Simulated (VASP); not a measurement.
# Hf2Sc3N (P6/mmm) in VASP: notebook

The runs below take Hf2Sc3N through single point, with PBE.

All numbers are computed with VASP 6.6.1; they aren't measurements. Logs are shortened: lines on timing, memory, paths and dates and some standing lists are left out, and cuts for length are marked.

## Step 1: The cell of the first run

The structure is hexagonal, space group P6/mmm (No. 191). Conventional cell: a = 4.134 Å, b = 4.134 Å, c = 6.799 Å, α = 90.00°, β = 90.00°, γ = 120.00°. Hf (site symmetry 6mm) has 1 N at 1.41 Å within 1.9 Å. Sc (site symmetry -6m2) has 6 Sc at 2.39 Å and 6 Hf at 3.11 Å within 3.2 Å. Within 2.6 Å of Sc (site symmetry 6/mmm) lie 2 Hf at 1.99 Å and 6 Sc at 2.39 Å. N (site symmetry 6/mmm) has 2 Hf at 1.41 Å within 1.9 Å.

The cell was generated, and may not be a known phase.

## Step 2: Single point, PBE

File INCAR:

```
SYSTEM = Hf2Sc3N
PREC = Accurate ; ENCUT = 520
EDIFF = 1E-6 ; ISMEAR = 0
SIGMA = 0.1 ; LREAL = .FALSE.
LASPH = .TRUE. ; NELM = 100
ALGO = Normal ; ISIF = 2
LWAVE = .FALSE. ; LCHARG = .FALSE.
GGA = PE ; NBANDS = 38
```

File KPOINTS:

```
regular mesh
0
G
  6 6 4
  0 0 0
```

File POSCAR:

```
Hf2Sc3N
1.0
    4.1336231700      0.0000000000      0.0000000000
   -2.0668115800      3.5798226700      0.0000000000
    0.0000000000      0.0000000000      6.7990451100
Hf Sc N
2 3 1
Direct
    0.0000000000      0.0000000000      0.7924277600
    0.0000000000      0.0000000000      0.2075722400
    0.3333333300      0.6666666700      0.5000000000
    0.6666666700      0.3333333300      0.5000000000
    0.0000000000      0.0000000000      0.5000000000
    0.0000000000      0.0000000000      0.0000000000
```

Potentials or basis: VASP PAW PBE potentials, release 64 (Hf_pv, Sc_sv, N).

Launch:

```console
> cat potpaw_PBE.64/Hf_pv/POTCAR potpaw_PBE.64/Sc_sv/POTCAR potpaw_PBE.64/N/POTCAR > POTCAR
> mpirun -np 1 vasp_std > vasp.out
```

OUTCAR:

```text
SYSTEM = Hf2Sc3N
   PREC = Accurate
   ENCUT = 520
   EDIFF = 1E-6
   ISMEAR = 0
   LREAL = .FALSE.
   LASPH = .TRUE.
   NELM = 100
   ISIF = 2
   GGA = PE

 ion  position               nearest neighbor table
   1  0.000  0.000  0.792-   6 1.41   5 1.99   2 2.82   3 3.11   4 3.11   3 3.11   4 3.11   4 3.11
                             3 3.11
   2  0.000  0.000  0.208-   6 1.41   5 1.99   1 2.82   3 3.11   4 3.11   3 3.11   4 3.11   4 3.11
                             3 3.11
   3  0.333  0.667  0.500-   4 2.39   5 2.39   4 2.39   5 2.39   5 2.39   4 2.39   1 3.11   2 3.11
                             1 3.11   2 3.11   1 3.11   2 3.11
   4  0.667  0.333  0.500-   3 2.39   5 2.39   3 2.39   5 2.39   5 2.39   3 2.39   1 3.11   2 3.11
                             2 3.11   1 3.11   2 3.11   1 3.11
   5  0.000  0.000  0.500-   1 1.99   2 1.99   3 2.39   4 2.39   3 2.39   4 2.39   4 2.39   3 2.39

   6  0.000  0.000  0.000-   1 1.41   2 1.41

 -----------------------------------------------------------------------------
|                                                                             |
|           W    W    AA    RRRRR   N    N  II  N    N   GGGG   !!!           |
|           W    W   A  A   R    R  NN   N  II  NN   N  G    G  !!!           |
|           W    W  A    A  R    R  N N  N  II  N N  N  G       !!!           |
|           W WW W  AAAAAA  RRRRR   N  N N  II  N  N N  G  GGG   !            |
|           WW  WW  A    A  R   R   N   NN  II  N   NN  G    G                |
|           W    W  A    A  R    R  N    N  II  N    N   GGGG   !!!           |
|                                                                             |
|     The distance between some ions is very small. Please check the          |
|     nearest-neighbor list in the OUTCAR file.                               |
|     I HOPE YOU KNOW WHAT YOU ARE DOING!                                     |
|                                                                             |
 -----------------------------------------------------------------------------

  LATTYP: Found a hexagonal cell.
 ALAT       =     4.1336231700
 C/A-ratio  =     1.6448149312

  Lattice vectors:

 A1 = (   4.1336231700,   0.0000000000,   0.0000000000)
 A2 = (  -2.0668115800,   3.5798226700,   0.0000000000)
 A3 = (   0.0000000000,   0.0000000000,   6.7990451100)

Analysis of symmetry for initial positions (statically):
=====================================================================
 Subroutine PRICEL returns:
 Original cell was already a primitive cell.

 Routine SETGRP: Setting up the symmetry group for a
 hexagonal supercell.

 Subroutine GETGRP returns: Found 24 space group operations
 (whereof 24 operations were pure point group operations)
 out of a pool of 24 trial point group operations.

The static configuration has the point symmetry D_6h.

Analysis of symmetry for dynamics (positions and initial velocities):
=====================================================================
 Subroutine PRICEL returns:
 Original cell was already a primitive cell.

 Routine SETGRP: Setting up the symmetry group for a
 hexagonal supercell.

 Subroutine GETGRP returns: Found 24 space group operations
 (whereof 24 operations were pure point group operations)
 out of a pool of 24 trial point group operations.

The dynamic configuration has the point symmetry D_6h.

 Subroutine INISYM returns: Found 24 space group operations
 (whereof 24 operations are pure point group operations),
 and found     1 'primitive' translations

----------------------------------------------------------------------------------------

                                     Primitive cell

  volume of cell :     100.6098

  direct lattice vectors                    reciprocal lattice vectors
     4.133623170  0.000000000  0.000000000     0.241918520  0.139671723  0.000000000
    -2.066811580  3.579822670  0.000000000     0.000000000  0.279343446  0.000000000
     0.000000000  0.000000000  6.799045110     0.000000000  0.000000000  0.147079477

  length of vectors
     4.133623170  4.133623163  6.799045110     0.279343445  0.279343446  0.147079477

  position of ions in fractional coordinates (direct lattice)
     0.000000000  0.000000000  0.792427760
     0.000000000  0.000000000  0.207572240
     0.333333330  0.666666670  0.500000000
     0.666666670  0.333333330  0.500000000
     0.000000000  0.000000000  0.500000000
     0.000000000  0.000000000  0.000000000

  ion indices of the primitive-cell ions
   primitive index   ion index
                 1           1
                 2           2
                 3           3
                 4           4
                 5           5
                 6           6

----------------------------------------------------------------------------------------

 KPOINTS: regular mesh

Automatic generation of k-mesh.
 Grid dimensions read from file:
 generate k-points for:    6    6    4

 Generating k-lattice:

  Cartesian coordinates                     Fractional coordinates (reciprocal lattice)
     0.040319753  0.023278620  0.000000000     0.166666667  0.000000000  0.000000000
     0.000000000  0.046557241  0.000000000     0.000000000  0.166666667  0.000000000
     0.000000000  0.000000000  0.036769869     0.000000000  0.000000000  0.250000000

  Length of vectors
     0.046557241  0.046557241  0.036769869

  Shift w.r.t. Gamma in fractional coordinates (k-lattice)
     0.000000000  0.000000000  0.000000000

 Subroutine IBZKPT returns following result:
 ===========================================

 Found     21 irreducible k-points:

 Following reciprocal coordinates:
            Coordinates               Weight
  0.000000  0.000000  0.000000      1.000000
  0.166667  0.000000  0.000000      6.000000
  0.333333  0.000000  0.000000      6.000000
  0.500000  0.000000  0.000000      3.000000
  0.166667  0.166667  0.000000      6.000000
  0.333333  0.166667  0.000000     12.000000
[... 13 lines left out ...]
  0.333333  0.166667  0.500000     12.000000
  0.333333  0.333333  0.500000      2.000000
   k-points           NKPTS =     21   k-points in BZ     NKDIM =     21   number of bands    NBANDS=     38
   number of dos      NEDOS =    301   number of ions     NIONS =      6
   total plane-waves  NPLWV =  55296
   dimension x,y,z NGX =    32 NGY =   32 NGZ =   54
   dimension x,y,z NGXF=    64 NGYF=   64 NGZF=  108
   ions per type =               2   3   1
   NGX,Y,Z   is equivalent  to a cutoff of  12.87, 12.87, 13.20 a.u.
   NGXF,Y,Z  is equivalent  to a cutoff of  25.74, 25.74, 26.41 a.u.
 SYSTEM =  Hf2Sc3N
   PREC   = accura    normal or accurate (medium, high low for compatibility)
   ISTART =      0    job   : 0-new  1-cont  2-samecut
   ICHARG =      2    charge: 1-file 2-atom 10-const
   ISPIN  =      1    spin polarized calculation?
   LNONCOLLINEAR =      F non collinear calculations
   LSORBIT =      F    spin-orbit coupling
   LASPH  =      T    aspherical Exc in radial PAW
   ENCUT  =  520.0 eV  38.22 Ry    6.18 a.u.   7.69  7.69 12.64*2*pi/ulx,y,z
   NELM   =    100;   NELMIN=  2; NELMDL= -5     # of ELM steps
   EDIFF  = 0.1E-05   stopping-criterion for ELM
   LREAL  =      F    real-space projection
   EDIFFG = 0.1E-04   stopping-criterion for IOM
   NSW    =      0    number of steps for IOM
   IBRION =     -1    ionic relax: 0-MD 1-quasi-New 2-CG
   NFREE  =      0    steps in history (QN), initial steepest desc. (CG)
   ISIF   =      2    stress and relaxation
   ISYM   =      2    0-nonsym 1-usesym 2-fastsym
   POTIM  = 0.5000    time-step for ionic-motion
   TEBEG  =    0.0;   TEEND  =   0.0 temperature during run
   PSTRESS=    0.0 pullay stress
   NELECT =      58.0000    total number of electrons
   NUPDOWN=      -1.0000    fix difference up-down
   EMIN   =  10.00;   EMAX   =-10.00  energy-range for DOS
   EFERMI =   0.00;   METHOD = LEGACY
   ISMEAR =     0;   SIGMA  =   0.10  broadening in eV -4-tet -1-fermi 0-gaus
   EFERMI_NEDOS =   21; number of points for ismear=-14 and -15
   IALGO  =     38    algorithm
   IMIX   =      4    mixing-type and parameters
     AMIX     =   0.40;   BMIX     =  1.00
     AMIX_MAG =   1.60;   BMIX_MAG =  1.00
  volume/ion in A,a.u.               =      16.77       113.16
  Fermi-wavevector in a.u.,A,eV,Ry     =   1.362503  2.574757 25.258043  1.856414
  Thomas-Fermi vector in A             =   2.488987
   LORBIT       =      0    0 simple, 1 ext, 2 COOP (PROOUT), +10 PAW based schemes
   GGA     = PE    functional components
   LHFCALC =     F    Hartree Fock is set to
   AEXX    =    0.0000 exact exchange contribution
   IVDW    =     0    specifies the selected vdW correction
   LEPSILON=     F    determine dielectric tensor
   LRPA    =     F    only Hartree local field effects (RPA)
 non-spin polarized calculation
 Gauss-broadening in eV      SIGMA  =   0.10
  energy-cutoff  :      520.00
  volume of cell :      100.61
 maximum number of plane-waves:      2743
 NGX is ok and might be reduce to    32

 number of electron      58.0000004 magnetization

 Free energy of the ion-electron system (eV)
  ---------------------------------------------------
  ext. energy  EPLUGINS =         0.00000000
  ---------------------------------------------------
  free energy    TOTEN  =       -16.43446556 eV

  energy without entropy =      -16.39453767  energy(sigma->0) =      -16.41450161

 E-fermi :   5.1446     XC(G=0): -10.8756

 val. band max:        5.1400053946   @ k =   0.3333   0.0000   0.2500
 cond. band min:       5.1461276445   @ k =   0.1667   0.0000   0.2500
 fundamental gap:      0.0061222498
 Fermi energy:         5.1445787552

 k-point     1 :       0.0000    0.0000    0.0000
  band No.  band energies     occupation
      1     -43.6335      2.00000
      2     -42.3796      2.00000
      3     -42.2122      2.00000
      4     -29.2533      2.00000
      5     -29.0592      2.00000
      6     -25.3255      2.00000
[... 30 lines left out ...]
     37       8.6635      0.00000
     38       8.6636      0.00000
[... 818 lines left out ...]
     37       9.8331      0.00000
     38       9.8332      0.00000

------------------------ aborting loop because EDIFF is reached ----------------------------------------

  FORCE on cell =-STRESS in cart. coord.  units (eV):
  Direction    XX          YY          ZZ          XY          YZ          ZX
  --------------------------------------------------------------------------------------
  -------------------------------------------------------------------------------------
  Total       21.5182417     21.5182417    192.5492539      0.0000000     -0.0000000      0.0000000
  in kB      342.6707578    342.6707568   3066.2820667      0.0000005     -0.0000000      0.0000000
  external PRESSURE =    1250.5411937 kB  Pullay stress =       0.0000000 kB

 VOLUME and BASIS-vectors are now :
 -----------------------------------------------------------------------------
  energy-cutoff  :      520.00
  volume of cell :      100.61
      direct lattice vectors                 reciprocal lattice vectors
     4.133623170  0.000000000  0.000000000     0.241918520  0.139671723  0.000000000
    -2.066811580  3.579822670  0.000000000     0.000000000  0.279343446  0.000000000
     0.000000000  0.000000000  6.799045110     0.000000000  0.000000000  0.147079477

 POSITION                                       TOTAL-FORCE (eV/Angst)
 -----------------------------------------------------------------------------------
      0.00000      0.00000      5.38775         0.000000      0.000000    -34.869435
      0.00000      0.00000      1.41129        -0.000000      0.000000     34.869435
     -0.00000      2.38655      3.39952        -0.000000      0.000000      0.000000
      2.06681      1.19327      3.39952         0.000000     -0.000000      0.000000
      0.00000      0.00000      3.39952        -0.000000      0.000000      0.000000
      0.00000      0.00000      0.00000        -0.000000      0.000000      0.000000
 -----------------------------------------------------------------------------------
    total drift:                                0.000000      0.000000     -0.000000

  FREE ENERGIE OF THE ION-ELECTRON SYSTEM (eV)
  ---------------------------------------------------
  free  energy   TOTEN  =       -16.4344655583 eV

  energy  without entropy=      -16.3945376708  energy(sigma->0) =      -16.41450161
```

It took 67 s on 1 thread of Intel Xeon Platinum 8488C (Sapphire Rapids), shared host; peak memory 0.26 GiB.

Results:

```
Free energy            : -16.4345 eV
Pressure               : 125.1 GPa
Largest force          : 34.869 eV/Å
Band gap on the k mesh : zero (bands 29 and 30 overlap by 0.56 eV)
```

Forces on the atoms (eV/Å):
```
Hf    0.000   0.000 -34.869
Hf    0.000   0.000  34.869
Sc    0.000   0.000   0.000
Sc    0.000   0.000   0.000
Sc    0.000   0.000   0.000
N     0.000   0.000   0.000
```

Caveat: atoms lie so close that the PAW spheres overlap strongly, which falsifies energies and pressures; the stress differs along the axes, from 34 to 307 GPa; spin-orbit coupling is left out, which moves the levels of the heavy elements; forces of over 1 eV/Å act on the atoms, so gaps and moduli don't describe the material at rest.

## Step 3: Single point, PBE

This run uses another cell than the first one, of 33.70 Å³/atom.

File INCAR:

```
  PREC = Accurate
  ENCUT = 520
  EDIFF = 1E-6
  ISMEAR = 0
  SIGMA = 0.1
  LREAL = F
  LASPH = T
  NELM = 60
  ALGO = Normal
  ISIF = 2
  LWAVE = F
  LCHARG = F
  GGA = PE
  NBANDS = 38
```

File KPOINTS:

```
Automatic mesh
0
Gamma
  6 6 4
```

File POSCAR:

```
Hf2Sc3N
1.0
    5.1084100543     -0.0000000036      0.0000000000
   -2.5542050241      4.4240128818      0.0000000000
    0.0000000000      0.0000000000      8.9471665466
Hf Sc N
2 3 1
Direct
    0.0000000000      0.0000000000      0.7885513630
    0.0000000000      0.0000000000      0.2114486370
    0.3333333333      0.6666666667      0.5000000000
    0.6666666667      0.3333333333      0.5000000000
    0.0000000000      0.0000000000      0.5000000000
    0.0000000000      0.0000000000      0.0000000000
```

Potentials or basis: VASP PAW PBE potentials, release 64 (Hf_pv, Sc_sv, N).

Launch:

```console
> cat potpaw_PBE.64/Hf_pv/POTCAR potpaw_PBE.64/Sc_sv/POTCAR potpaw_PBE.64/N/POTCAR > POTCAR
> mpirun -np 1 vasp_std > vasp.out
```

Run time: 2.6 min. Hardware: 1 thread of Intel Xeon Platinum 8488C (Sapphire Rapids), shared host; peak memory 0.41 GiB.

It converged, with:

| Property | Result |
| --- | --- |
| Free energy | -41.3753 eV |
| Pressure | 0.0 GPa |
| Largest force | 0.045 eV/Å |
| Band gap on the k mesh | zero (bands 29 and 30 overlap by 0.53 eV) |

Forces in eV/Å, atoms in the order of the input:
```
Hf   0.000  0.000  0.045
Hf   0.000  0.000 -0.045
Sc   0.000  0.000  0.000
Sc   0.000  0.000  0.000
Sc   0.000  0.000  0.000
N    0.000  0.000  0.000
```

Levels at points of the mesh, in eV from the Fermi level:
```
           k point  band 27  band 28  band 29  band 30  band 31  band 32
(0.00, 0.00, 0.00)    -0.62     0.00     0.00     0.05     0.08     0.08
(0.50, 0.00, 0.00)    -1.22    -1.22     0.09     0.39     0.42     0.54
(0.00, 0.00, 0.50)    -0.26    -0.02    -0.02     0.05     0.05     0.08
(0.50, 0.00, 0.50)    -1.19    -0.85     0.08     0.44     0.52     0.65
```

Caveat: spin-orbit coupling is left out, which moves the levels of the heavy elements.

## Step 4: Single point, PBE

This run uses another cell than the first one, of 33.74 Å³/atom.

File INCAR:

```
SYSTEM = Hf2Sc3N
ALGO = Normal ; EDIFF = 1E-7
ENCUT = 520 ; GGA = PE
ISIF = 2 ; ISMEAR = 0
LASPH = .True. ; LCHARG = .True.
LELF = .True. ; LREAL = .False.
LVHAR = .True. ; LWAVE = .False.
NBANDS = 38 ; NELM = 100
PREC = Accurate ; SIGMA = 0.1
```

File KPOINTS:

```
k-points
0
Gamma
  12 12 4
  0 0 0
```

File POSCAR:

```
Hf2Sc3N
1.0
    5.1099215132      0.0000000000      0.0000000000
   -2.5549607566      4.4253218418      0.0000000000
    0.0000000000      0.0000000000      8.9527453608
Hf Sc N
2 3 1
Direct
    0.0000000000      0.0000000000      0.7886730878
    0.0000000000      0.0000000000      0.2113269122
    0.3333333333      0.6666666667      0.5000000000
    0.6666666667      0.3333333333      0.5000000000
    0.0000000000      0.0000000000      0.5000000000
    0.0000000000      0.0000000000      0.0000000000
```

Launch:

```console
> cat potpaw_PBE.64/Hf_pv/POTCAR potpaw_PBE.64/Sc_sv/POTCAR potpaw_PBE.64/N/POTCAR > POTCAR
> mpirun -np 1 vasp_std > vasp.out
```

Wall time 7.8 min (1 thread of Intel Xeon Platinum 8488C (Sapphire Rapids), shared host); peak memory 0.59 GiB.

The run converged. Its results:

```
Free energy            : -41.3721 eV
Pressure               : 0.0 GPa
Largest force          : 0.037 eV/Å
Band gap on the k mesh : zero (bands 29 and 30 overlap by 0.53 eV)
```

Forces in eV/Å, atoms in the order of the input:
```
Hf   0.000  0.000  0.037
Hf   0.000  0.000 -0.037
Sc   0.000  0.000  0.000
Sc   0.000  0.000  0.000
Sc   0.000  0.000  0.000
N    0.000  0.000  0.000
```

Stress tensor (GPa, compression positive):
```
-0.01  0.00  0.00
 0.00 -0.01  0.00
 0.00  0.00 -0.12
```

Levels at points of the mesh, in eV from the Fermi level:
```csv
k point,band 26,band 27,band 28,band 29,band 30,band 31,band 32,band 33
"(0.00, 0.00, 0.00)",-0.61,-0.61,-0.01,-0.01,0.05,0.07,0.07,0.15
"(0.50, 0.00, 0.00)",-1.38,-1.22,-1.22,0.09,0.39,0.42,0.54,0.86
"(0.00, 0.00, 0.50)",-0.26,-0.26,-0.02,-0.02,0.05,0.05,0.08,0.08
"(0.50, 0.00, 0.50)",-1.34,-1.19,-0.84,0.08,0.43,0.51,0.65,0.67
```

Caveat: spin-orbit coupling is left out, which moves the levels of the heavy elements.

## Step 5: The runs side by side

| cell | k mesh | gap on the mesh (eV) | pressure (GPa) | largest force (eV/Å) |
| --- | --- | --- | --- | --- |
| a = 4.134, b = 4.134, c = 6.799 Å, angles 90.0, 90.0, 120.0°, 6 atoms, atomic positions A | 6 × 6 × 4 | none | 125.1 | 34.87 |
| a = 5.108, b = 5.108, c = 8.947 Å, angles 90.0, 90.0, 120.0°, 6 atoms, atomic positions B | 6 × 6 × 4 | none | 0.0 | 0.04 |
| a = 5.110, b = 5.110, c = 8.953 Å, angles 90.0, 90.0, 120.0°, 6 atoms, atomic positions C | 12 × 12 × 4 | none | 0.0 | 0.04 |

Alike in all rows: task single point; level PBE; potentials or basis VASP PAW PBE potentials, release 64 (Hf_pv, Sc_sv, N); no spin polarisation; cutoff (eV) 520; smearing gaussian 0.1 eV.

Caveats: spin-orbit coupling is left out, which moves the levels of the heavy elements; atoms lie so close that the PAW spheres overlap strongly, which falsifies energies and pressures (at least some runs); the stress differs along the axes, from 34 to 307 GPa (at least some runs); forces of over 1 eV/Å act on the atoms, so gaps and moduli don't describe the material at rest (at least some runs).

Absolute energies hang on the potentials; compare differences alone.
